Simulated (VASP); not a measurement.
## Al4Cu2H: single point with PBE

System: Al4Cu2H, a slab with vacuum.

```xyz
7
Lattice="4.0889 0.0000 0.0000 2.0443 3.5412 0.0000 0.0000 0.0000 20.3610" Properties=species:S:1:pos:R:3 pbc="T T T"
Al    4.0891    2.3610    4.0000
Al    2.0448    1.1807    5.6693
Al    0.0003    0.0002    7.3405
Al    4.0892    2.3610    8.8610
Cu    0.0004    0.0002    4.8347
Cu    2.0448    1.1806    8.2011
H     7.2693    5.5088    9.9866
```

```yaml
Program: VASP 6.6.1
Task: single point
Functional: PBE
Potentials_or_basis: VASP PAW PBE potentials, release 64 (Al, Cu, H)
Cutoff: 520 eV
k_mesh: 9 × 9 × 1
Occupations: gaussian, width 0.1 eV
Spin: no spin polarisation
Dipole_correction: yes
Further_INCAR_settings: ALGO = Normal; EDIFF = 1e-06; NBANDS = 26
```

The largest force is 0.602 eV/Å and the band gap on the k mesh is zero (an odd number of electrons rules out a gap without spin polarisation).

Forces on the atoms (eV/Å):
```
Al  -0.038  0.006  0.601
Al  -0.092  0.042 -0.196
Al  -0.011  0.075 -0.094
Al  -0.040  0.029 -0.306
Cu  -0.014  0.052 -0.237
Cu  -0.014  0.093  0.235
H    0.209 -0.298 -0.004
```

Levels at points of the mesh, in eV from the Fermi level:
```csv
k point,band 14,band 15,band 16,band 17,band 18,band 19,band 20,band 21,band 22,band 23
"(0.00, 0.00, 0.00)",-2.18,0.52,1.29,1.35,2.15,2.40,3.12,3.44,3.49,3.56
```

Wall time 11 min on 1 thread of Intel(R) Xeon(R) Platinum 8488C (Sapphire Rapids) (shared host), peak memory 0.54 GiB.
